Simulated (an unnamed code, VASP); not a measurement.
**One calculation of ScGa2AsP2, two programs**

```
Sc Ga P As
1.0
     4.88336    0.00000    0.00000
    -2.44168    4.22911    0.00000
     0.00000    0.00000    9.56606
Sc Ga P As
1 2 2 1
Direct
  0.00000 0.00000 0.00000
  0.66667 0.33333 0.50000
  0.33333 0.66667 0.50000
  0.00000 0.00000 0.75443
  0.00000 0.00000 0.24557
  0.00000 0.00000 0.50000
```

Alike in both runs: functional PBE; k mesh 12 × 12 × 4; occupations gaussian, width 0.1 eV; no spin polarisation.

The unnamed code relaxed the structure, and its values are those at the end. VASP's run is a single point on that final structure, the one shown.

|  | VASP | unnamed code |
| --- | --- | --- |
| version | VASP 6.6.1 | unnamed code |
| potentials or method | VASP PAW PBE potentials, release 64 (Sc_sv, Ga_d, P, As) | scalar-relativistic, plane waves, PAW |
| plane-wave cutoff (eV) | 520 | 420 |
| valence electrons in the cell | 52 | 62 |

|  | VASP | unnamed code | unnamed code less VASP |
| --- | --- | --- | --- |
| gap on the k mesh at the Fermi level (eV) | none | none | - |
| pressure (GPa) | 0.1 | 0.0 | -0.06 |
| rms of the force components (eV/Å) | 0.006 | 0.000 | -0.0056 |

A gap of «none» marks a metal or a gap that the smearing closes. With one functional, cell and mesh, what is left measures potentials, basis and numerics. VASP's potentials hold 52 valence electrons a cell and the unnamed code's 62, so a difference there can come from the potentials and not from the codes.

Time and hardware:

- unnamed code: 283 s of wall time on 1 thread of an Intel Xeon at 2.5 GHz (Skylake/Cascade Lake), started by `dft run input.yaml --threads 1 --pin off --max-ram 2560MiB --backend cpu --events-out ev --progress --plain --runs-dir out`.

Each run was timed once on a shared host, so it is rough. The unnamed code's time covers its whole relaxation, of 5 steps. The unnamed code was a development build. These times show the scale of the cost.
